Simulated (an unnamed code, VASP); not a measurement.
# One calculation of Ir, two programs

```
Ir
1.0
     0.00000    2.03990    1.61805
     2.03990    0.00000    1.61805
     2.03990    2.03990    0.00000
Ir
1
Direct
  0.00000 0.00000 0.00000
```

Alike in both runs: task single point; functional LDA; k mesh 22 × 22 × 22; occupations gaussian, width 0.15 eV; no spin polarisation.

```csv
,VASP,unnamed code
version,VASP 6.6.1,unnamed code
potentials or method,"VASP PAW LDA potentials, release 64 (Ir), cutoff 520 eV","scalar-relativistic, plane waves, PAW"
valence electrons in the cell,9,17
```

The unnamed code gave:

| Item | Value |
| --- | --- |
| gap on the k mesh at the Fermi level (eV) | none |
| pressure (GPa) | 21.3 |
| traceless stress, the component that is largest in VASP (GPa) | 38.62 |

Problem. Which values does VASP return?

Solution. gap on the k mesh at the Fermi level (eV): none; pressure (GPa): 24.5; traceless stress, the component that is largest in VASP (GPa): 38.36.

LDA's correlation is that of Perdew and Zunger in VASP and of Perdew and Wang (1992) in the unnamed code. A gap of «none» marks a metal or a gap that the smearing closes. VASP's potentials hold 9 valence electrons a cell and the unnamed code's 17, so a difference there can come from the potentials and not from the codes.

Spin-orbit coupling is off throughout.

Run times:

- unnamed code: 13 s of wall time on 1 thread of an Intel Xeon Platinum 8223CL (Skylake/Cascade Lake), started by `dft run input.yaml --threads 1 --pin off --max-ram 2048MiB --backend cpu --events-out ev --progress --plain --runs-dir out`.

Each run was timed once on a shared host, so it is rough. A run may also have computed things that aren't shown. The unnamed code was a development build.
